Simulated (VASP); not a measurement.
## Hg: single point with PBE+D3(BJ)

Crystal: Hg.

```
Hg
1.0
     3.35221    0.00000    0.00000
    -1.67611    2.90310    0.00000
     0.00000    0.00000    5.28617
Hg
2
Direct
  0.66667 0.33333 0.75000
  0.33333 0.66667 0.25000
```

- Program: VASP 6.6.1
- Task: single point
- Functional: PBE
- Dispersion: D3(BJ)
- Potentials or basis: VASP PAW PBE potentials, release 64 (Hg)
- Cutoff: 520 eV
- k mesh: 15 × 15 × 8
- Occupations: gaussian, width 0.1 eV
- Spin: no spin polarisation

```
Pressure                   : 0.2 GPa
Band gap on the k mesh     : zero (bands 12 and 13 overlap by 0.93 eV)
Dispersion energy per atom : -0.407 eV
```

Levels at points of the mesh, in eV from the Fermi level:
| k point | band 10 | band 11 | band 12 | band 13 | band 14 | band 15 |
| --- | --- | --- | --- | --- | --- | --- |
| (0.00, 0.00, 0.00) | -5.51 | -5.51 | -1.12 | -0.77 | 11.67 | 11.67 |
| (0.00, 0.00, 0.50) | -5.70 | -5.70 | -5.70 | 7.10 | 7.10 | 12.75 |

Wall time 96 s on 1 thread of Intel(R) Xeon(R) 6975P-C (Granite Rapids), on a shared host, peak memory 0.26 GiB.

Caveat: spin-orbit coupling is left out, which moves the levels of the heavy elements.
